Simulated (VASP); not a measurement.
# Sc2Mo (Fm-3m) in VASP: a series of runs, part 2 of 2

VASP 6.6.1. Earlier steps stand in the parts before.

**4. Single point, PBE**

This run uses another cell than the first one, of 22.86 Å³/atom.

Contents of INCAR:

```
SYSTEM = Sc2Mo
ALGO = Fast
EDIFF = 1E-6
ENCUT = 520
GGA = PE
ISIF = 2
ISMEAR = 0
LASPH = .True.
LCHARG = .False.
LREAL = .False.
LWAVE = .False.
NBANDS = 25
NELM = 60
PREC = Accurate
SIGMA = 0.1
```

Contents of KPOINTS:

```
k-points
0
Gamma
  12 12 12
  0 0 0
```

Contents of POSCAR:

```
Sc2Mo
1.0
    0.0000000000      3.2485830138      3.2485830138
    3.2485830138      0.0000000000      3.2485830138
    3.2485830138      3.2485830138      0.0000000000
Sc Mo
2 1
Direct
    0.2500000000      0.2500000000      0.2500000000
    0.7500000000      0.7500000000      0.7500000000
    0.5000000000      0.5000000000      0.5000000000
```

Potentials or basis: VASP PAW PBE potentials, release 64 (Sc_sv, Mo_sv).

The run is started by

```sh
> cat potpaw_PBE.64/Sc_sv/POTCAR potpaw_PBE.64/Mo_sv/POTCAR > POTCAR
> mpirun -np 1 vasp_std > vasp.out
```

OUTCAR:

```text
SYSTEM = Sc2Mo
   EDIFF = 1E-6
   ENCUT = 520
   GGA = PE
   ISIF = 2
   ISMEAR = 0
   LASPH = .True.
   LREAL = .False.
   NELM = 60
   PREC = Accurate

 ion  position               nearest neighbor table
   1  0.250  0.250  0.250-   3 2.81   3 2.81   3 2.81   3 2.81   2 3.25   2 3.25   2 3.25   2 3.25
                             2 3.25   2 3.25
   2  0.750  0.750  0.750-   3 2.81   3 2.81   3 2.81   3 2.81   1 3.25   1 3.25   1 3.25   1 3.25
                             1 3.25   1 3.25
   3  0.500  0.500  0.500-   1 2.81   1 2.81   1 2.81   1 2.81   2 2.81   2 2.81   2 2.81   2 2.81

  LATTYP: Found a face centered cubic cell.
 ALAT       =     6.4971660276

  Lattice vectors:

 A1 = (   0.0000000000,   3.2485830138,   3.2485830138)
 A2 = (   3.2485830138,   0.0000000000,   3.2485830138)
 A3 = (   3.2485830138,   3.2485830138,   0.0000000000)

Analysis of symmetry for initial positions (statically):
=====================================================================
 Subroutine PRICEL returns:
 Original cell was already a primitive cell.

 Routine SETGRP: Setting up the symmetry group for a
 face centered cubic supercell.

 Subroutine GETGRP returns: Found 48 space group operations
 (whereof 48 operations were pure point group operations)
 out of a pool of 48 trial point group operations.

The static configuration has the point symmetry O_h .

Analysis of symmetry for dynamics (positions and initial velocities):
=====================================================================
 Subroutine PRICEL returns:
 Original cell was already a primitive cell.

 Routine SETGRP: Setting up the symmetry group for a
 face centered cubic supercell.

 Subroutine GETGRP returns: Found 48 space group operations
 (whereof 48 operations were pure point group operations)
 out of a pool of 48 trial point group operations.

The dynamic configuration has the point symmetry O_h .

 Subroutine INISYM returns: Found 48 space group operations
 (whereof 48 operations are pure point group operations),
 and found     1 'primitive' translations

----------------------------------------------------------------------------------------

                                     Primitive cell

  volume of cell :      68.5665

  direct lattice vectors                    reciprocal lattice vectors
     0.000000000  3.248583014  3.248583014    -0.153913259  0.153913259  0.153913259
     3.248583014  0.000000000  3.248583014     0.153913259 -0.153913259  0.153913259
     3.248583014  3.248583014  0.000000000     0.153913259  0.153913259 -0.153913259

  length of vectors
     4.594190157  4.594190157  4.594190157     0.266585585  0.266585585  0.266585585

  position of ions in fractional coordinates (direct lattice)
     0.250000000  0.250000000  0.250000000
     0.750000000  0.750000000  0.750000000
     0.500000000  0.500000000  0.500000000

  ion indices of the primitive-cell ions
   primitive index   ion index
                 1           1
                 2           2
                 3           3

----------------------------------------------------------------------------------------

 KPOINTS: k-points

Automatic generation of k-mesh.
 Grid dimensions read from file:
 generate k-points for:   12   12   12

 Generating k-lattice:

  Cartesian coordinates                     Fractional coordinates (reciprocal lattice)
    -0.012826105  0.012826105  0.012826105     0.083333333  0.000000000  0.000000000
     0.012826105 -0.012826105  0.012826105     0.000000000  0.083333333  0.000000000
     0.012826105  0.012826105 -0.012826105     0.000000000  0.000000000  0.083333333

  Length of vectors
     0.022215465  0.022215465  0.022215465

  Shift w.r.t. Gamma in fractional coordinates (k-lattice)
     0.000000000  0.000000000  0.000000000

 Subroutine IBZKPT returns following result:
 ===========================================

 Found     72 irreducible k-points:

 Following reciprocal coordinates:
            Coordinates               Weight
  0.000000  0.000000  0.000000      1.000000
  0.083333  0.000000  0.000000      8.000000
  0.166667  0.000000  0.000000      8.000000
  0.250000  0.000000  0.000000      8.000000
  0.333333  0.000000  0.000000      8.000000
  0.416667  0.000000  0.000000      8.000000
[... 16 lines left out ...]
  0.500000  0.166667  0.000000     24.000000
 -0.416667  0.166667  0.000000     24.000000
 [... further k-points ...]
   k-points           NKPTS =     72   k-points in BZ     NKDIM =     72   number of bands    NBANDS=     25
   number of dos      NEDOS =    301   number of ions     NIONS =      3
   total plane-waves  NPLWV =  46656
   dimension x,y,z NGX =    36 NGY =   36 NGZ =   36
   dimension x,y,z NGXF=    72 NGYF=   72 NGZF=   72
   ions per type =               2   1
   NGX,Y,Z   is equivalent  to a cutoff of  13.03, 13.03, 13.03 a.u.
   NGXF,Y,Z  is equivalent  to a cutoff of  26.05, 26.05, 26.05 a.u.
 SYSTEM =  Sc2Mo
   PREC   = accura    normal or accurate (medium, high low for compatibility)
   ISTART =      0    job   : 0-new  1-cont  2-samecut
   ICHARG =      2    charge: 1-file 2-atom 10-const
   ISPIN  =      1    spin polarized calculation?
   LNONCOLLINEAR =      F non collinear calculations
   LSORBIT =      F    spin-orbit coupling
   LASPH  =      T    aspherical Exc in radial PAW
   ENCUT  =  520.0 eV  38.22 Ry    6.18 a.u.   8.54  8.54  8.54*2*pi/ulx,y,z
   NELM   =     60;   NELMIN=  2; NELMDL= -5     # of ELM steps
   EDIFF  = 0.1E-05   stopping-criterion for ELM
   LREAL  =      F    real-space projection
   EDIFFG = 0.1E-04   stopping-criterion for IOM
   NSW    =      0    number of steps for IOM
   IBRION =     -1    ionic relax: 0-MD 1-quasi-New 2-CG
   NFREE  =      0    steps in history (QN), initial steepest desc. (CG)
   ISIF   =      2    stress and relaxation
   ISYM   =      2    0-nonsym 1-usesym 2-fastsym
   POTIM  = 0.5000    time-step for ionic-motion
   TEBEG  =    0.0;   TEEND  =   0.0 temperature during run
   PSTRESS=    0.0 pullay stress
   NELECT =      36.0000    total number of electrons
   NUPDOWN=      -1.0000    fix difference up-down
   EMIN   =  10.00;   EMAX   =-10.00  energy-range for DOS
   EFERMI =   0.00;   METHOD = LEGACY
   ISMEAR =     0;   SIGMA  =   0.10  broadening in eV -4-tet -1-fermi 0-gaus
   EFERMI_NEDOS =   21; number of points for ismear=-14 and -15
   IALGO  =     68    algorithm
   IMIX   =      4    mixing-type and parameters
     AMIX     =   0.40;   BMIX     =  1.00
     AMIX_MAG =   1.60;   BMIX_MAG =  1.00
  volume/ion in A,a.u.               =      22.86       154.24
  Fermi-wavevector in a.u.,A,eV,Ry     =   1.320703  2.495766 23.732035  1.744255
  Thomas-Fermi vector in A             =   2.450510
   LORBIT       =      0    0 simple, 1 ext, 2 COOP (PROOUT), +10 PAW based schemes
   GGA     = PE    functional components
   LHFCALC =     F    Hartree Fock is set to
   AEXX    =    0.0000 exact exchange contribution
   IVDW    =     0    specifies the selected vdW correction
   LEPSILON=     F    determine dielectric tensor
   LRPA    =     F    only Hartree local field effects (RPA)
 non-spin polarized calculation
 RMM-DIIS sequential band-by-band and
 Gauss-broadening in eV      SIGMA  =   0.10
  energy-cutoff  :      520.00
  volume of cell :       68.57
 maximum number of plane-waves:      1873
 NGX is ok and might be reduce to    36

 number of electron      35.9999993 magnetization

 Free energy of the ion-electron system (eV)
  ---------------------------------------------------
  ext. energy  EPLUGINS =         0.00000000
  ---------------------------------------------------
  free energy    TOTEN  =       -21.51248815 eV

  energy without entropy =      -21.49835092  energy(sigma->0) =      -21.50541953

 E-fermi :   4.6997     XC(G=0): -10.3487

 val. band max:        4.6823066911   @ k =  -0.4167   0.4167   0.1667
 cond. band min:       4.7161686749   @ k =   0.2500   0.0000   0.0000
 fundamental gap:      0.0338619838
 Fermi energy:         4.6996715714

 k-point     1 :       0.0000    0.0000    0.0000
  band No.  band energies     occupation
      1     -54.6561      2.00000
      2     -44.0802      2.00000
      3     -44.0171      2.00000
      4     -28.8516      2.00000
      5     -28.8516      2.00000
      6     -28.8516      2.00000
[... 17 lines left out ...]
     24       8.8587      0.00000
     25       8.8651      0.00000
[... 621 lines left out ...]
      3     -44.0479      2.00000
      4     -28.8577      2.00000
      5     -28.8554      2.00000
      6     -28.8510      2.00000
[... 17 lines left out ...]
     24       7.3988      0.00000
     25       8.3096      0.00000

 [... further k-points ...]
[... 5 lines left out ...]
  --------------------------------------------------------------------------------------
  -------------------------------------------------------------------------------------
  Total        0.0708184      0.0708184      0.0708184      0.0000000     -0.0000000      0.0000000
  in kB        1.6547968      1.6547968      1.6547968      0.0000000     -0.0000000      0.0000000
  external PRESSURE =       1.6547968 kB  Pullay stress =       0.0000000 kB

 VOLUME and BASIS-vectors are now :
 -----------------------------------------------------------------------------
  energy-cutoff  :      520.00
  volume of cell :       68.57
      direct lattice vectors                 reciprocal lattice vectors
     0.000000000  3.248583014  3.248583014    -0.153913259  0.153913259  0.153913259
     3.248583014  0.000000000  3.248583014     0.153913259 -0.153913259  0.153913259
     3.248583014  3.248583014  0.000000000     0.153913259  0.153913259 -0.153913259

 POSITION                                       TOTAL-FORCE (eV/Angst)
 -----------------------------------------------------------------------------------
      1.62429      1.62429      1.62429        -0.000000     -0.000000     -0.000000
      4.87287      4.87287      4.87287         0.000000      0.000000      0.000000
      3.24858      3.24858      3.24858        -0.000000     -0.000000     -0.000000
 -----------------------------------------------------------------------------------
    total drift:                                0.000000      0.000000      0.000000

  FREE ENERGIE OF THE ION-ELECTRON SYSTEM (eV)
  ---------------------------------------------------
  free  energy   TOTEN  =       -21.5124881502 eV

  energy  without entropy=      -21.4983509185  energy(sigma->0) =      -21.50541953
```

It took 2.2 min on 1 thread of Intel Xeon 8481C, shared host; peak memory 0.28 GiB.

Results:

```
Free energy            : -21.5125 eV
Pressure               : 0.2 GPa
Band gap on the k mesh : zero (bands 18 and 19 overlap by 0.56 eV)
```

Levels at points of the mesh, in eV from the Fermi level:
```
           k point  band 16  band 17  band 18  band 19  band 20  band 21
(0.00, 0.00, 0.00)    -0.29    -0.29    -0.29     0.47     0.47     0.47
(0.50, 0.00, 0.00)    -0.84    -0.43    -0.36    -0.36     1.31     1.31
(0.50, 0.50, 0.00)    -1.05    -0.28    -0.28     0.78     0.89     2.54
```

**5. Summary**

| spin | cell | k mesh | gap on the mesh (eV) | pressure (GPa) |
| --- | --- | --- | --- | --- |
| off | a = 5.444 Å, angles 60.0°, 3 atoms | 4 × 4 × 4 | none | -13.5 |
| collinear | a = 4.586 Å, angles 60.0°, 3 atoms | 4 × 4 × 4 | none | 0.1 |
| off | a = 4.594 Å, angles 60.0°, 3 atoms | 12 × 12 × 12 | none | 0.2 |

Alike in all rows: task single point; level PBE; potentials or basis VASP PAW PBE potentials, release 64 (Sc_sv, Mo_sv); cutoff (eV) 520; smearing gaussian 0.1 eV.

Caveats: some runs use coarse meshes; the cell stands under tension (at least some runs).

Total energies depend on the potentials used, so only differences within one code and one set of settings carry meaning.

The gap in the log of VASP goes by the Fermi energy; the results here count the filled bands.